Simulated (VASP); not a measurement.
# La (P6/mmm) in VASP: a series of runs, part 2 of 2

VASP 6.6.1. Earlier steps stand in the parts before.

## 4. Single point, LDA (32.51 Å³/atom)

This run uses another cell than the first one, of 32.51 Å³/atom.

INCAR

```
PREC = Accurate ; ENCUT = 520
EDIFF = 1E-7 ; ISMEAR = -1
SIGMA = 0.1 ; LREAL = F
LASPH = T ; NELM = 100
ALGO = Normal ; ISIF = 2
LWAVE = F ; LCHARG = T
GGA = CA ; LELF = T
LVHAR = T ; NBANDS = 24
```

KPOINTS

```
regular mesh
0
Gamma
  7 7 10
```

POSCAR

```
La
1.0
    5.7282068801      0.0000000000      0.0000000000
   -2.8641034401      4.9607726763      0.0000000000
    0.0000000000      0.0000000000      3.4317671413
La
3
Direct
    1.0000000000      1.0000000000      0.0000000000
    0.3333333333      0.6666666667      0.5000000000
    0.6666666667      0.3333333333      0.5000000000
```

Potentials or basis: VASP PAW LDA potentials, release 64 (La).

Started as:

```console
cat potpaw_LDA.64/La/POTCAR > POTCAR
mpirun -np 1 vasp_std > vasp.out
```

OUTCAR:

```text
PREC = Accurate
   ENCUT = 520
   EDIFF = 1E-7
   ISMEAR = -1
   LREAL = F
   LASPH = T
   NELM = 100
   ISIF = 2
   GGA = CA

 ion  position               nearest neighbor table
   1  0.000  0.000  0.000-
   2  0.333  0.667  0.500-   3 3.31   3 3.31   3 3.31
   3  0.667  0.333  0.500-   2 3.31   2 3.31   2 3.31

  LATTYP: Found a hexagonal cell.
 ALAT       =     5.7282068801
 C/A-ratio  =     0.5990997206

  Lattice vectors:

 A1 = (   5.7282068801,   0.0000000000,   0.0000000000)
 A2 = (  -2.8641034401,   4.9607726763,   0.0000000000)
 A3 = (   0.0000000000,   0.0000000000,   3.4317671413)

Analysis of symmetry for initial positions (statically):
=====================================================================
 Subroutine PRICEL returns:
 Original cell was already a primitive cell.

 Routine SETGRP: Setting up the symmetry group for a
 hexagonal supercell.

 Subroutine GETGRP returns: Found 24 space group operations
 (whereof 24 operations were pure point group operations)
 out of a pool of 24 trial point group operations.

The static configuration has the point symmetry D_6h.

Analysis of symmetry for dynamics (positions and initial velocities):
=====================================================================
 Subroutine PRICEL returns:
 Original cell was already a primitive cell.

 Routine SETGRP: Setting up the symmetry group for a
 hexagonal supercell.

 Subroutine GETGRP returns: Found 24 space group operations
 (whereof 24 operations were pure point group operations)
 out of a pool of 24 trial point group operations.

The dynamic configuration has the point symmetry D_6h.

 Subroutine INISYM returns: Found 24 space group operations
 (whereof 24 operations are pure point group operations),
 and found     1 'primitive' translations

[... 112 lines left out ...]
   EFERMI_NEDOS =   21; number of points for ismear=-14 and -15
   IALGO  =     38    algorithm
   IMIX   =      4    mixing-type and parameters
     AMIX     =   0.40;   BMIX     =  1.00
     AMIX_MAG =   1.60;   BMIX_MAG =  1.00
  volume/ion in A,a.u.               =      32.51       219.36
  Fermi-wavevector in a.u.,A,eV,Ry     =   1.140821  2.155839 17.707611  1.301473
  Thomas-Fermi vector in A             =   2.277522
   LORBIT       =      0    0 simple, 1 ext, 2 COOP (PROOUT), +10 PAW based schemes
   GGA     = CA    functional components
   LHFCALC =     F    Hartree Fock is set to
   AEXX    =    0.0000 exact exchange contribution
   IVDW    =     0    specifies the selected vdW correction
   LEPSILON=     F    determine dielectric tensor
   LRPA    =     F    only Hartree local field effects (RPA)
 non-spin polarized calculation
  energy-cutoff  :      520.00
  volume of cell :       97.52
 maximum number of plane-waves:      2663
 NGX is ok and might be reduce to    48

 number of electron      32.9999999 magnetization

 Free energy of the ion-electron system (eV)
  ---------------------------------------------------
  ext. energy  EPLUGINS =         0.00000000
  ---------------------------------------------------
  free energy    TOTEN  =       -16.71074860 eV

  energy without entropy =      -16.56881053  energy(sigma->0) =      -16.63977956

 E-fermi :   8.9644     XC(G=0): -10.3123

 val. band max:        8.9511605176   @ k =   0.2857   0.0000   0.1000
 cond. band min:       8.9667945396   @ k =   0.1429   0.0000   0.5000
 fundamental gap:      0.0156340220
 Fermi energy:         8.9643664887

 k-point     1 :       0.0000    0.0000    0.0000
  band No.  band energies     occupation
      1     -23.6823      2.00000
      2     -23.3070      2.00000
      3     -23.2240      2.00000
      4      -7.9568      2.00000
      5      -7.9568      2.00000
      6      -7.5788      2.00000
[... 637 lines left out ...]
     23      10.4480      0.00000
     24      10.7570      0.00000

 [... further k-points ...]

------------------------ aborting loop because EDIFF is reached ----------------------------------------

  FORCE on cell =-STRESS in cart. coord.  units (eV):
  Direction    XX          YY          ZZ          XY          YZ          ZX
  --------------------------------------------------------------------------------------
  -------------------------------------------------------------------------------------
  Total       -0.1624157     -0.1624157      0.1755149      0.0000000      0.0000000      0.0000000
  in kB       -2.6684119     -2.6684119      2.8836254      0.0000000      0.0000000      0.0000000
  external PRESSURE =      -0.8177328 kB  Pullay stress =       0.0000000 kB

 VOLUME and BASIS-vectors are now :
 -----------------------------------------------------------------------------
  energy-cutoff  :      520.00
  volume of cell :       97.52
      direct lattice vectors                 reciprocal lattice vectors
     5.728206880  0.000000000  0.000000000     0.174574700  0.100790750  0.000000000
    -2.864103440  4.960772676  0.000000000     0.000000000  0.201581501  0.000000000
     0.000000000  0.000000000  3.431767141     0.000000000  0.000000000  0.291395062

 POSITION                                       TOTAL-FORCE (eV/Angst)
 -----------------------------------------------------------------------------------
      0.00000      0.00000      0.00000         0.000000      0.000000     -0.000000
     -0.00000      3.30718      1.71588        -0.000000      0.000000     -0.000000
      2.86410      1.65359      1.71588         0.000000      0.000000      0.000000
 -----------------------------------------------------------------------------------
    total drift:                               -0.000000      0.000000     -0.000000

  FREE ENERGIE OF THE ION-ELECTRON SYSTEM (eV)
  ---------------------------------------------------
  free  energy   TOTEN  =       -16.7107485953 eV

  energy  without entropy=      -16.5688105282  energy(sigma->0) =      -16.63977956
```

stdout:

```text
POSCAR found type information on POSCAR La
 POSCAR found :  1 types and       3 ions
 scaLAPACK will be used
 LDA part: xc-table for (Slater(with rela. corr.)+CA(PZ))
 , standard interpolation
 POSCAR, INCAR and KPOINTS ok, starting setup
 FFT: planning ... GRIDC
 FFT: planning ... GRID_SOFT
 FFT: planning ... GRID
 WAVECAR not read
 entering main loop
```

Run time: 4.9 min. Hardware: 1 thread of Intel Xeon 8259CL, shared host; peak memory 0.27 GiB.

What came out:

* Free energy: -16.7107 eV
* Pressure: -0.1 GPa
* Band gap on the k mesh: zero (an odd number of electrons rules out a gap without spin polarisation)

Caveat: spin-orbit coupling is left out, which moves the levels of the heavy elements.

## 5. Single point, LDA (33.81 Å³/atom)

This run uses another cell than the first one, of 33.81 Å³/atom.

INCAR

```
SYSTEM = La
PREC = Accurate
ENCUT = 520
EDIFF = 1E-6
ISMEAR = -1
SIGMA = 0.1
LREAL = .False.
LASPH = .True.
NELM = 80
ALGO = Normal
ISIF = 2
LWAVE = .False.
LCHARG = .True.
GGA = CA
LELF = .True.
LVHAR = .True.
NBANDS = 24
```

KPOINTS

```
regular mesh
0
Gamma
  7 7 10
  0 0 0
```

POSCAR

```
La
1.0
    5.8035866676      0.0000000000      0.0000000000
   -2.9017933338      5.0260534872      0.0000000000
    0.0000000000      0.0000000000      3.4769271510
La
3
Direct
    1.0000000000      1.0000000000      0.0000000000
    0.3333333333      0.6666666667      0.5000000000
    0.6666666667      0.3333333333      0.5000000000
```

Started as:

```console
cat potpaw_LDA.64/La/POTCAR > POTCAR
mpirun -np 1 vasp_std > vasp.out
```

Run time: 4.3 min. Hardware: 1 thread of Intel Xeon 8259CL, shared host; peak memory 0.27 GiB.

It converged, with:

- Free energy: -16.6951 eV
- Pressure: -1.2 GPa
- Band gap on the k mesh: zero (an odd number of electrons rules out a gap without spin polarisation)

Stress tensor (GPa, compression positive):
```
-1.43  0.00  0.00
 0.00 -1.43  0.00
 0.00  0.00 -0.71
```

Levels at points of the mesh, in eV from the Fermi level:
```tsv
k point	band 14	band 15	band 16	band 17	band 18	band 19	band 20	band 21
(0.00, 0.00, 0.00)	-1.58	0.33	0.71	0.71	0.77	0.77	0.95	1.43
(0.00, 0.00, 0.50)	-1.90	-1.01	-1.01	-0.20	0.53	1.11	1.11	1.69
```

Caveat: spin-orbit coupling is left out, which moves the levels of the heavy elements.

## 6. Single point, LDA (35.11 Å³/atom)

This run uses another cell than the first one, of 35.11 Å³/atom.

INCAR

```
  PREC = Accurate
  ENCUT = 520
  EDIFF = 1E-7
  ISMEAR = -1
  SIGMA = 0.1
  LREAL = False
  LASPH = True
  NELM = 60
  ALGO = Normal
  ISIF = 2
  LWAVE = False
  LCHARG = True
  LELF = True
  LVHAR = True
  NBANDS = 24
```

KPOINTS

```
Automatic mesh
0
Gamma
  7 7 10
```

POSCAR

```
La
1.0
    5.8770575896      0.0000000000      0.0000000000
   -2.9385287948      5.0896811721      0.0000000000
    0.0000000000      0.0000000000      3.5209435598
La
3
Direct
    1.0000000000      1.0000000000      0.0000000000
    0.3333333333      0.6666666667      0.5000000000
    0.6666666667      0.3333333333      0.5000000000
```

Potentials or basis: VASP PAW LDA potentials, release 64 (La).

Started as:

```console
cat potpaw_LDA.64/La/POTCAR > POTCAR
mpirun -np 1 vasp_std > vasp.out
```

OUTCAR:

```text
PREC = Accurate
   ENCUT = 520
   EDIFF = 1E-7
   ISMEAR = -1
   LREAL = False
   LASPH = True
   NELM = 60
   ISIF = 2

 ion  position               nearest neighbor table
   1  0.000  0.000  0.000-
   2  0.333  0.667  0.500-   3 3.39   3 3.39   3 3.39
   3  0.667  0.333  0.500-   2 3.39   2 3.39   2 3.39

  LATTYP: Found a hexagonal cell.
 ALAT       =     5.8770575896
 C/A-ratio  =     0.5990997206

  Lattice vectors:

 A1 = (   5.8770575896,   0.0000000000,   0.0000000000)
 A2 = (  -2.9385287948,   5.0896811721,   0.0000000000)
 A3 = (   0.0000000000,   0.0000000000,   3.5209435598)

Analysis of symmetry for initial positions (statically):
=====================================================================
 Subroutine PRICEL returns:
 Original cell was already a primitive cell.

 Routine SETGRP: Setting up the symmetry group for a
 hexagonal supercell.

 Subroutine GETGRP returns: Found 24 space group operations
 (whereof 24 operations were pure point group operations)
 out of a pool of 24 trial point group operations.

The static configuration has the point symmetry D_6h.

Analysis of symmetry for dynamics (positions and initial velocities):
[... 160 lines left out ...]

 E-fermi :   8.1545     XC(G=0):  -9.9905

 val. band max:        8.1492263409   @ k =   0.2857   0.2857   0.0000
 cond. band min:       8.1863725849   @ k =   0.0000   0.0000   0.2000
 fundamental gap:      0.0371462440
 Fermi energy:         8.1544685965

 k-point     1 :       0.0000    0.0000    0.0000
  band No.  band energies     occupation
      1     -24.5416      2.00000
      2     -24.2625      2.00000
      3     -24.1944      2.00000
      4      -8.7175      2.00000
      5      -8.7175      2.00000
      6      -8.3911      2.00000
[... 637 lines left out ...]
     23       9.5287      0.00000
     24       9.8369      0.00000

 [... further k-points ...]

------------------------ aborting loop because EDIFF is reached ----------------------------------------

  FORCE on cell =-STRESS in cart. coord.  units (eV):
  Direction    XX          YY          ZZ          XY          YZ          ZX
  --------------------------------------------------------------------------------------
  -------------------------------------------------------------------------------------
  Total       -1.6176969     -1.6176969     -1.0632225      0.0000000      0.0000000      0.0000000
  in kB      -24.6092364    -24.6092364    -16.1742878      0.0000000      0.0000000      0.0000000
  external PRESSURE =     -21.7975868 kB  Pullay stress =       0.0000000 kB

 VOLUME and BASIS-vectors are now :
 -----------------------------------------------------------------------------
  energy-cutoff  :      520.00
  volume of cell :      105.32
      direct lattice vectors                 reciprocal lattice vectors
     5.877057590  0.000000000  0.000000000     0.170153174  0.098237981  0.000000000
    -2.938528795  5.089681172  0.000000000     0.000000000  0.196475961  0.000000000
     0.000000000  0.000000000  3.520943560     0.000000000  0.000000000  0.284014777

 POSITION                                       TOTAL-FORCE (eV/Angst)
 -----------------------------------------------------------------------------------
      0.00000      0.00000      0.00000         0.000000      0.000000      0.000000
     -0.00000      3.39312      1.76047        -0.000000      0.000000      0.000000
      2.93853      1.69656      1.76047         0.000000     -0.000000     -0.000000
 -----------------------------------------------------------------------------------
    total drift:                               -0.000000      0.000000     -0.000000

  FREE ENERGIE OF THE ION-ELECTRON SYSTEM (eV)
  ---------------------------------------------------
  free  energy   TOTEN  =       -16.6539707374 eV

  energy  without entropy=      -16.5019736078  energy(sigma->0) =      -16.57797217
```

It took 5 min on 1 thread of Intel Xeon 8259CL, shared host; peak memory 0.27 GiB.

Results:

```yaml
Free_energy: -16.6540 eV
Pressure: -2.2 GPa
Band_gap_on_the_k_mesh: zero (an odd number of electrons rules out a gap without spin polarisation)
```

Stress tensor (GPa, compression positive):
```
-2.46  0.00  0.00
 0.00 -2.46  0.00
 0.00  0.00 -1.62
```

Caveat: spin-orbit coupling is left out, which moves the levels of the heavy elements.

## 7. Overview

```tsv
cell	gap on the mesh (eV)	pressure (GPa)
a = 5.571, b = 5.571, c = 3.338 Å, angles 90.0, 90.0, 120.0°, 3 atoms	none	2.7
a = 5.651, b = 5.651, c = 3.385 Å, angles 90.0, 90.0, 120.0°, 3 atoms	none	1.2
a = 5.728, b = 5.728, c = 3.432 Å, angles 90.0, 90.0, 120.0°, 3 atoms	none	-0.1
a = 5.804, b = 5.804, c = 3.477 Å, angles 90.0, 90.0, 120.0°, 3 atoms	none	-1.2
a = 5.877, b = 5.877, c = 3.521 Å, angles 90.0, 90.0, 120.0°, 3 atoms	none	-2.2
```

Alike in all rows: task single point; level LDA; potentials or basis VASP PAW LDA potentials, release 64 (La); no spin polarisation; k mesh 7 × 7 × 10; cutoff (eV) 520; smearing fermi-dirac 0.1 eV.

Caveats: spin-orbit coupling is left out, which moves the levels of the heavy elements.

Absolute energies hang on the potentials; compare differences alone.

The gap in the log of VASP goes by the Fermi energy; the results here count the filled bands.